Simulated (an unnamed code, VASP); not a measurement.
## Two plane-wave programs on GaN

The input INCAR:

```
ALGO = Normal
EDIFF = 1E-6
ENCUT = 600
GGA = PE
GGA_COMPAT = False
ISIF = 2
ISMEAR = 0
IVDW = 12
LASPH = True
LCHARG = False
LREAL = False
LWAVE = False
NBANDS = 26
NELM = 120
PREC = Accurate
SIGMA = 0.1
```

KPOINTS

```
k-points
0
Gamma
  6 6 4
```

Contents of POSCAR:

```
GaN
1.0
    3.1889305100      0.0000000000      0.0000000000
   -1.5944652600      2.7616946700      0.0000000000
    0.0000000000      0.0000000000      5.1923570600
Ga N
2 2
Direct
    0.6666666900      0.3333333400      0.4990837000
    0.3333333400      0.6666666900      0.9990837000
    0.6666666900      0.3333333400      0.8759163000
    0.3333333400      0.6666666900      0.3759163000
```

Input for the unnamed code:

```yaml
crystal:
  lattice:
    - [3.18893051, 0.0, 0.0]
    - [-1.59446526, 2.76169467, 0.0]
    - [0.0, 0.0, 5.19235706]
  atoms:
    - { symbol: Ga, position: [0.66666669, 0.33333334, 0.4990837] }
    - { symbol: Ga, position: [0.33333334, 0.66666669, 0.9990837] }
    - { symbol: "N", position: [0.66666669, 0.33333334, 0.8759163] }
    - { symbol: "N", position: [0.33333334, 0.66666669, 0.3759163] }
basis:
  ecutwfc: 420
kpoints:
  mp_grid: { grid: [6, 6, 4] }
hamiltonian:
  xc: pbe
  dispersion: d3bj
scf:
  occupations: { method: gaussian, width: 0.1 }
  lower_state_search: "off"
output:
  forces: true
  stress: true
  eigenvalues: true
```

Alike in both runs: task single point; functional PBE; dispersion D3(BJ); k mesh 6 × 6 × 4; occupations gaussian, width 0.1 eV; no spin polarisation.

|  | VASP | unnamed code |
| --- | --- | --- |
| version | VASP 6.6.1 | unnamed code |
| potentials or method | VASP PAW PBE potentials, release 64 (Ga_d, N) | scalar-relativistic, plane waves, PAW |
| plane-wave cutoff (eV) | 600 | 420 |
| valence electrons in the cell | 36 | 36 |

```tsv
	VASP	unnamed code	unnamed code less VASP
gap on the k mesh at the Fermi level (eV)	1.91	1.90	-0.008
least direct gap on the mesh (eV)	1.91	1.90	-0.008
pressure (GPa)	1.4	1.4	+0.05
traceless stress, the component that is largest in VASP (GPa)	0.08	0.06	-0.029
rms of the force components (eV/Å)	0.004	0.004	+0.0001
```

Atom by atom the forces differ by 0.000 eV/Å (rms over components). The unnamed code's warnings: structure snapped to symmetry.

Run times:

|  | unnamed code | VASP |
| --- | --- | --- |
| wall time | 5.4 s | not given |
| run on | 1 thread | 1 core |
| processor | Arm Neoverse N1 | Intel Xeon 8259CL |
| launch command | `dft run input.yaml --threads 1 --pin off --max-ram 2048MiB --backend cpu --events-out ev --progress --plain --runs-dir out` | `mpirun -np 1 vasp_std > vasp.out` |

Each time is that of a single run on a host shared with other jobs, which can slow it. A time includes anything else that the run computed. The unnamed code was a development build. These times show the scale of the cost.
